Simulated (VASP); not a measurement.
A run of VASP 6.6.1 is set up as follows.

Contents of INCAR:

```
SYSTEM = Li2MnSbO6
PREC = Accurate
ENCUT = 750
EDIFF = 1E-6
ISMEAR = -1
SIGMA = 0.1
LREAL = .FALSE.
LASPH = .TRUE.
NELM = 120
ALGO = Normal
ISIF = 2
LWAVE = .FALSE.
LCHARG = .FALSE.
GGA = PE
NBANDS = 41
GGA_COMPAT = .FALSE.
```

File KPOINTS:

```
regular mesh
0
G
  8 8 8
  0 0 0
```

The input POSCAR:

```
Li2MnSbO6
1.0
    0.0000000000      4.9366750000      0.0000000000
    4.9366750000      0.0000000000      0.0000000000
    2.4683370000      2.4683370000     -3.5908370000
Li Sb Mn O
2 1 1 6
Direct
    0.2580000000      0.7580000000      0.4840000000
    0.7580000000      0.2580000000      0.4840000000
    0.0010000000      0.0010000000      0.9980000000
    0.4960000000      0.4960000000      0.0080000000
    0.7670000000      0.7670000000      0.4660000000
    0.2320000000      0.2320000000      0.5360000000
    0.2630000000      0.2630000000      0.9560000000
    0.2630000000      0.7810000000      0.9560000000
    0.7810000000      0.7810000000      0.9560000000
    0.7810000000      0.2630000000      0.9560000000
```

Potentials or basis: VASP PAW PBE potentials, release 64 (Li_sv, Sb, Mn_pv, O).

Run with:

```bash
$ cat potpaw_PBE.64/Li_sv/POTCAR potpaw_PBE.64/Sb/POTCAR potpaw_PBE.64/Mn_pv/POTCAR potpaw_PBE.64/O/POTCAR > POTCAR
$ mpirun -np 1 vasp_std > vasp.out
```

(1) Predict the band gap on the k mesh.

(2) What does it give for the largest force?

Answers

(1) zero (bands 30 and 31 overlap by 0.53 eV).

(2) 19.897 eV/Å.

Caveat: spin-orbit coupling is left out, which moves the levels of the heavy elements; the run has no spin polarisation; semilocal functionals often make such compounds metallic where correlation or magnetic order opens a gap, which also shifts bond lengths; forces of over 1 eV/Å act on the atoms, so gaps and moduli don't describe the material at rest.

The PBE single point behind this (10 atoms in its input) took 8.2 min of wall time on one MPI rank of Intel Xeon (Emerald Rapids). The host was shared, so the time is rough.
